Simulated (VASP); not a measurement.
# BeTe2 (C2/m) in VASP: single point with PBE

Aim: the single point of BeTe2 with PBE.

Everything below comes from runs of VASP 6.6.1. Logs are shortened: lines on timing, memory, paths and dates and some standing lists are left out, and cuts for length are marked.

### 1 The cell of the first run

The structure is monoclinic, space group C2/m (No. 12). Conventional cell: a = 6.183 Å, b = 7.537 Å, c = 5.101 Å, α = 90.00°, β = 100.81°, γ = 90.00°. Within 3.2 Å of Be (site symmetry 2/m) lie 4 Te at 2.44 Å. Within 3.2 Å of Te (site symmetry -1) lie 2 Be at 2.44 Å and 2 Te at 3.09 Å.

The cell was generated, and may not be a known phase.

### 2 Single point, PBE

File INCAR:

```
SYSTEM = BeTe2
PREC     = Accurate       ! precision mode
ENCUT    = 600            ! plane-wave cutoff, eV
EDIFF    = 1E-6           ! SCF threshold, eV
ISMEAR   = 0              ! smearing method
SIGMA    = 0.2            ! smearing width, eV
LREAL    = .False.        ! projectors in reciprocal space
LASPH    = .True.         ! aspherical terms in the spheres
NELM     = 120            ! most SCF steps
ALGO     = Normal         ! electronic algorithm
ISIF     = 2              ! what is computed and relaxed
LWAVE    = .False.        ! write WAVECAR
LCHARG   = .True.         ! write CHGCAR
GGA      = PE             ! functional
LELF     = .True.         ! ELF
LVHAR    = .True.       
NBANDS   = 14             ! bands
GGA_COMPAT= .False.
```

File KPOINTS:

```
Automatic mesh
0
Gamma
  5 5 4
  0 0 0
```

File POSCAR:

```
BeTe2
1.0
    3.0914948224     -3.7685855144      0.0081639527
    3.0914948224      3.7685855144      0.0081639527
   -0.9698612325      0.0000000000      5.0077600950
Be Te
1 2
Direct
    0.5000000000      0.5000000000      0.0000000000
    0.0000000000      0.5000000000      0.0000000000
    0.5000000000      0.0000000000      0.0000000000
```

Potentials or basis: VASP PAW PBE potentials, release 64 (Be, Te).

On the command line:

```sh
cat potpaw_PBE.64/Be/POTCAR potpaw_PBE.64/Te/POTCAR > POTCAR
mpirun -np 1 vasp_std > vasp.out
```

OUTCAR:

```text
SYSTEM = BeTe2
   PREC = Accurate
   ENCUT = 600
   EDIFF = 1E-6
   ISMEAR = 0
   LREAL = .False.
   LASPH = .True.
   NELM = 120
   ISIF = 2
   GGA = PE

 ion  position               nearest neighbor table
   1  0.500  0.500  0.000-   2 2.44   3 2.44   3 2.44   2 2.44
   2  0.000  0.500  0.000-   1 2.44   1 2.44   3 3.09   3 3.09
   3  0.500  0.000  0.000-   1 2.44   1 2.44   2 3.09   2 3.09

  LATTYP: Found a base centered monoclinic cell.
 ALAT       =     6.1830112040
 B/A-ratio  =     1.2190129987
 C/A-ratio  =     0.8249722839
 COS(beta)  =    -0.1875453062

  Lattice vectors:

 A1 = (   3.0914948224,  -3.7685855144,   0.0081639527)
 A2 = (   3.0914948224,   3.7685855144,   0.0081639527)
 A3 = (  -0.9698612325,   0.0000000000,   5.0077600950)

Analysis of symmetry for initial positions (statically):
=====================================================================
 Subroutine PRICEL returns:
 Original cell was already a primitive cell.

 Routine SETGRP: Setting up the symmetry group for a
 base centered monoclinic supercell.

 Subroutine GETGRP returns: Found  4 space group operations
 (whereof  4 operations were pure point group operations)
 out of a pool of  4 trial point group operations.

The static configuration has the point symmetry C_2h.

Analysis of symmetry for dynamics (positions and initial velocities):
=====================================================================
 Subroutine PRICEL returns:
 Original cell was already a primitive cell.

 Routine SETGRP: Setting up the symmetry group for a
 base centered monoclinic supercell.

 Subroutine GETGRP returns: Found  4 space group operations
 (whereof  4 operations were pure point group operations)
 out of a pool of  4 trial point group operations.

The dynamic configuration has the point symmetry C_2h.

 Subroutine INISYM returns: Found  4 space group operations
 (whereof  4 operations are pure point group operations),
 and found     1 'primitive' translations

----------------------------------------------------------------------------------------

                                     Primitive cell

  volume of cell :     116.7461

  direct lattice vectors                    reciprocal lattice vectors
     3.091494822 -3.768585514  0.008163953     0.161651381 -0.132675774  0.031307292
     3.091494822  3.768585514  0.008163953     0.161651381  0.132675774  0.031307292
    -0.969861233  0.000000000  5.007760095    -0.000527068  0.000000000  0.199587999

  length of vectors
     4.874386491  4.874386491  5.100812874     0.211457269  0.211457269  0.199588695

  position of ions in fractional coordinates (direct lattice)
     0.500000000  0.500000000  0.000000000
     0.000000000  0.500000000  0.000000000
     0.500000000  0.000000000  0.000000000

  ion indices of the primitive-cell ions
   primitive index   ion index
                 1           1
                 2           2
                 3           3

----------------------------------------------------------------------------------------

 KPOINTS: Automatic mesh

Automatic generation of k-mesh.
 Grid dimensions read from file:
 generate k-points for:    5    5    4

 Generating k-lattice:

  Cartesian coordinates                     Fractional coordinates (reciprocal lattice)
     0.032330276 -0.026535155  0.006261458     0.200000000  0.000000000  0.000000000
     0.032330276  0.026535155  0.006261458     0.000000000  0.200000000  0.000000000
    -0.000131767  0.000000000  0.049897000     0.000000000  0.000000000  0.250000000

  Length of vectors
     0.042291454  0.042291454  0.049897174

  Shift w.r.t. Gamma in fractional coordinates (k-lattice)
     0.000000000  0.000000000  0.000000000

 Subroutine IBZKPT returns following result:
 ===========================================

 Found     33 irreducible k-points:

 Following reciprocal coordinates:
            Coordinates               Weight
  0.000000  0.000000  0.000000      1.000000
  0.200000  0.000000 -0.000000      4.000000
  0.400000  0.000000  0.000000      4.000000
  0.200000  0.200000  0.000000      2.000000
  0.400000  0.200000  0.000000      4.000000
 -0.400000  0.200000 -0.000000      4.000000
[... 16 lines left out ...]
 -0.200000 -0.400000  0.250000      4.000000
 -0.200000 -0.200000  0.250000      2.000000
 [... further k-points ...]
   k-points           NKPTS =     33   k-points in BZ     NKDIM =     33   number of bands    NBANDS=     14
   number of dos      NEDOS =    301   number of ions     NIONS =      3
   total plane-waves  NPLWV =  67200
   dimension x,y,z NGX =    40 NGY =   40 NGZ =   42
   dimension x,y,z NGXF=    80 NGYF=   80 NGZF=   84
   ions per type =               1   2
   NGX,Y,Z   is equivalent  to a cutoff of  13.64, 13.64, 13.69 a.u.
   NGXF,Y,Z  is equivalent  to a cutoff of  27.28, 27.28, 27.38 a.u.
 SYSTEM =  BeTe2
   PREC   = accura    normal or accurate (medium, high low for compatibility)
   ISTART =      0    job   : 0-new  1-cont  2-samecut
   ICHARG =      2    charge: 1-file 2-atom 10-const
   ISPIN  =      1    spin polarized calculation?
   LNONCOLLINEAR =      F non collinear calculations
   LSORBIT =      F    spin-orbit coupling
   LASPH  =      T    aspherical Exc in radial PAW
   ENCUT  =  600.0 eV  44.10 Ry    6.64 a.u.   9.74  9.74 10.19*2*pi/ulx,y,z
   NELM   =    120;   NELMIN=  2; NELMDL= -5     # of ELM steps
   EDIFF  = 0.1E-05   stopping-criterion for ELM
   LREAL  =      F    real-space projection
   EDIFFG = 0.1E-04   stopping-criterion for IOM
   NSW    =      0    number of steps for IOM
   IBRION =     -1    ionic relax: 0-MD 1-quasi-New 2-CG
   NFREE  =      0    steps in history (QN), initial steepest desc. (CG)
   ISIF   =      2    stress and relaxation
   ISYM   =      2    0-nonsym 1-usesym 2-fastsym
   POTIM  = 0.5000    time-step for ionic-motion
   TEBEG  =    0.0;   TEEND  =   0.0 temperature during run
   PSTRESS=    0.0 pullay stress
   NELECT =      14.0000    total number of electrons
   NUPDOWN=      -1.0000    fix difference up-down
   EMIN   =  10.00;   EMAX   =-10.00  energy-range for DOS
   EFERMI =   0.00;   METHOD = LEGACY
   ISMEAR =     0;   SIGMA  =   0.20  broadening in eV -4-tet -1-fermi 0-gaus
   EFERMI_NEDOS =   21; number of points for ismear=-14 and -15
   IALGO  =     38    algorithm
   IMIX   =      4    mixing-type and parameters
     AMIX     =   0.40;   BMIX     =  1.00
     AMIX_MAG =   1.60;   BMIX_MAG =  1.00
  volume/ion in A,a.u.               =      38.92       262.61
  Fermi-wavevector in a.u.,A,eV,Ry     =   0.807303  1.525582  8.867441  0.651738
  Thomas-Fermi vector in A             =   1.915897
   LORBIT       =      0    0 simple, 1 ext, 2 COOP (PROOUT), +10 PAW based schemes
   GGA     = PE    functional components
   LHFCALC =     F    Hartree Fock is set to
   AEXX    =    0.0000 exact exchange contribution
   IVDW    =     0    specifies the selected vdW correction
   LEPSILON=     F    determine dielectric tensor
   LRPA    =     F    only Hartree local field effects (RPA)
 non-spin polarized calculation
 Gauss-broadening in eV      SIGMA  =   0.20
  energy-cutoff  :      600.00
  volume of cell :      116.75
 maximum number of plane-waves:      3911
   NGX = 19   NGY = 19   NGZ = 21

 number of electron      13.9999999 magnetization

 Free energy of the ion-electron system (eV)
  ---------------------------------------------------
  ext. energy  EPLUGINS =         0.00000000
  ---------------------------------------------------
  free energy    TOTEN  =        -8.87483550 eV

  energy without entropy =       -8.83998741  energy(sigma->0) =       -8.85741145

 E-fermi :   1.9997     XC(G=0):  -7.1165

 val. band max:        1.9960593509   @ k =   0.2000   0.0000   0.2500
 cond. band min:       2.0134050561   @ k =  -0.4000   0.4000   0.0000
 fundamental gap:      0.0173457052
 Fermi energy:         1.9997025135

 k-point     1 :       0.0000    0.0000    0.0000
  band No.  band energies     occupation
      1     -10.3590      2.00000
      2      -7.1156      2.00000
      3      -3.4621      2.00000
      4      -1.7398      2.00000
      5      -0.5623      2.00000
      6       0.7223      2.00000
      7       2.2924      0.03848
      8       2.4211      0.00288
      9       4.7786      0.00000
     10       5.2283      0.00000
     11       6.6139      0.00000
     12       6.8565      0.00000
     13       8.2646      0.00000
     14       9.3759      0.00000

 k-point     2 :       0.2000    0.0000   -0.0000
  band No.  band energies     occupation
      1     -10.1636      2.00000
      2      -7.6833      2.00000
      3      -2.8445      2.00000
      4      -1.7494      2.00000
      5      -0.3522      2.00000
      6       0.3940      2.00000
      7       2.0671      0.63388
      8       3.1055      0.00000
      9       3.6070      0.00000
     10       5.5578      0.00000
     11       6.0759      0.00000
     12       7.6445      0.00000
     13       8.8130      0.00000
     14       9.5473      0.00000

 k-point     3 :       0.4000    0.0000    0.0000
  band No.  band energies     occupation
      1      -9.5934      2.00000
      2      -8.7020      2.00000
      3      -1.9811      2.00000
      4      -1.6584      2.00000
      5       0.2238      2.00000
      6       0.3637      2.00000
      7       1.2422      2.00000
      8       1.6807      1.97590
      9       5.0350      0.00000
     10       5.7128      0.00000
     11       6.3298      0.00000
     12       7.8986      0.00000
     13       8.2828      0.00000
     14       9.5083      0.00000

 k-point     4 :       0.2000    0.2000    0.0000
  band No.  band energies     occupation
      1      -9.8102      2.00000
      2      -8.3914      2.00000
      3      -2.7208      2.00000
      4      -1.0839      2.00000
      5      -0.0416      2.00000
      6       1.3711      1.99999
      7       1.5372      1.99893
      8       1.6236      1.99217
      9       3.6339      0.00000
     10       5.5603      0.00000
     11       5.9479      0.00000
     12       7.7642      0.00000
     13       8.7901      0.00000
     14       9.9848      0.00000

 k-point     5 :       0.4000    0.2000    0.0000
  band No.  band energies     occupation
      1      -9.1732      2.00000
      2      -9.0974      2.00000
      3      -3.2439      2.00000
      4      -0.4821      2.00000
      5       0.2678      2.00000
      6       0.5879      2.00000
      7       0.9976      2.00000
      8       2.4184      0.00307
      9       5.0011      0.00000
     10       5.2424      0.00000
     11       6.7515      0.00000
[... 276 lines left out ...]
 k-point    22 :      -0.4000   -0.4000    0.2500
  band No.  band energies     occupation
      1      -9.4844      2.00000
      2      -8.4235      2.00000
      3      -4.2124      2.00000
      4      -1.7906      2.00000
      5       0.3292      2.00000
      6       1.2120      2.00000
      7       2.1433      0.30976
      8       3.5264      0.00000
      9       4.3989      0.00000
     10       5.5546      0.00000
     11       6.8096      0.00000
     12       7.1406      0.00000
     13       7.9144      0.00000
     14       9.2869      0.00000

 k-point    23 :      -0.2000   -0.4000    0.2500
  band No.  band energies     occupation
      1      -9.1510      2.00000
      2      -9.0871      2.00000
      3      -3.2029      2.00000
      4      -0.4423      2.00000
      5       0.2654      2.00000
      6       0.3656      2.00000
      7       0.6673      2.00000
      8       2.4088      0.00382
      9       4.4754      0.00000
     10       5.2780      0.00000
     11       7.0333      0.00000
     12       7.9597      0.00000
     13       8.3595      0.00000
     14       9.5235      0.00000

 k-point    24 :      -0.2000   -0.2000    0.2500
  band No.  band energies     occupation
      1      -9.7973      2.00000
      2      -8.3667      2.00000
      3      -2.6781      2.00000
      4      -1.0926      2.00000
      5      -0.2731      2.00000
      6       1.2347      2.00000
      7       1.4040      1.99997
      8       1.5505      1.99851
      9       3.6576      0.00000
     10       5.0007      0.00000
     11       6.5738      0.00000
     12       7.8973      0.00000
     13       9.3887      0.00000
     14       9.8407      0.00000

 [... further k-points ...]
[... 5 lines left out ...]
  --------------------------------------------------------------------------------------
  -------------------------------------------------------------------------------------
  Total        0.3130252      0.1819643     -0.0692327      0.0000000      0.0000000      0.0212426
  in kB        4.2958328      2.4972057     -0.9501225      0.0000000      0.0000000      0.2915247
  external PRESSURE =       1.9476387 kB  Pullay stress =       0.0000000 kB

 VOLUME and BASIS-vectors are now :
 -----------------------------------------------------------------------------
  energy-cutoff  :      600.00
  volume of cell :      116.75
      direct lattice vectors                 reciprocal lattice vectors
     3.091494822 -3.768585514  0.008163953     0.161651381 -0.132675774  0.031307292
     3.091494822  3.768585514  0.008163953     0.161651381  0.132675774  0.031307292
    -0.969861233  0.000000000  5.007760095    -0.000527068  0.000000000  0.199587999

 POSITION                                       TOTAL-FORCE (eV/Angst)
 -----------------------------------------------------------------------------------
      3.09149      0.00000      0.00816        -0.000000     -0.000000      0.000000
      1.54575      1.88429      0.00408         0.000000      0.000000      0.000000
      1.54575     -1.88429      0.00408        -0.000000      0.000000      0.000000
 -----------------------------------------------------------------------------------
    total drift:                                0.000000     -0.000000     -0.000000

  FREE ENERGIE OF THE ION-ELECTRON SYSTEM (eV)
  ---------------------------------------------------
  free  energy   TOTEN  =        -8.8748354969 eV

  energy  without entropy=       -8.8399874053  energy(sigma->0) =       -8.85741145
```

Run time: 50 s. Hardware: 1 thread of Intel Xeon 8481C, shared host; peak memory 0.27 GiB.

Results:

```
Free energy            : -8.8748 eV
Pressure               : 0.2 GPa
Band gap on the k mesh : zero (bands 7 and 8 overlap by 0.74 eV)
```

Stress tensor (GPa, compression positive):
```
 0.43  0.00  0.03
 0.00  0.25  0.00
 0.03  0.00 -0.10
```

Levels at points of the mesh, in eV from the Fermi level:
```tsv
k point	band 5	band 6	band 7	band 8	band 9	band 10
(0.00, 0.00, 0.00)	-2.56	-1.28	0.29	0.42	2.78	3.23
(0.00, 0.00, 0.50)	-3.31	-1.24	0.14	0.40	2.78	4.24
```

Caveat: semilocal functionals underestimate gaps, and a narrow one can read as zero; spin-orbit coupling is left out, which moves the levels of the heavy elements; this functional lacks dispersion, which binds layers or chains, so the pressure and a relaxed spacing across them are unreliable.
